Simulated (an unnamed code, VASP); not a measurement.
One calculation of In2GaAs3, two programs

```
In Ga As
1.0
     2.88394    1.66504    5.50931
    -2.88394    1.66504    5.50931
     0.00000   -3.33008    5.50931
In Ga As
2 1 3
Direct
  0.81585 0.81585 0.81585
  0.18415 0.18415 0.18415
  0.00000 0.00000 0.00000
  0.50000 0.50000 0.00000
  0.00000 0.50000 0.50000
  0.50000 0.00000 0.50000
```

Alike in both runs: functional PBE; k mesh 3 × 3 × 3; occupations gaussian, width 0.1 eV; no spin polarisation.

The unnamed code relaxed the structure, and its values are those at the end. VASP's run is a single point on that final structure, the one shown.

|  | VASP | unnamed code |
| --- | --- | --- |
| version | VASP 6.6.1 | unnamed code |
| potentials or method | VASP PAW PBE potentials, release 64 (In_d, Ga_d, As) | scalar-relativistic, plane waves, PAW |
| plane-wave cutoff (eV) | 500 | 420 |
| valence electrons in the cell | 54 | 84 |

The unnamed code gave:

```
gap on the k mesh at the Fermi level (eV) : 0.04
least direct gap on the mesh (eV)         : 0.04
pressure (GPa)                            : 0.1
rms of the force components (eV/Å)        : 0.006
```

Problem. Which values does VASP return?

Solution. gap on the k mesh at the Fermi level (eV): 0.04; least direct gap on the mesh (eV): 0.04; pressure (GPa): 0.1; rms of the force components (eV/Å): 0.008.

The functional is the same, so the differences come from potentials, cutoffs and numerics. VASP's potentials hold 54 valence electrons a cell and the unnamed code's 84, so a difference there can come from the potentials and not from the codes.

The k mesh is coarse, so the values compare programs but aren't converged.

Cost of the runs:

- unnamed code: 49 s of wall time on 1 thread of an Intel Xeon 6975P-C (Granite Rapids), started by `dft run input.yaml --threads 1 --pin off --max-ram 2560MiB --backend cpu --events-out ev --progress --plain --runs-dir out`.

Each time is that of a single run on a host shared with other jobs, which can slow it. The unnamed code's time covers its whole relaxation, of 22 steps. The unnamed code was a development build. These times show the scale of the cost.
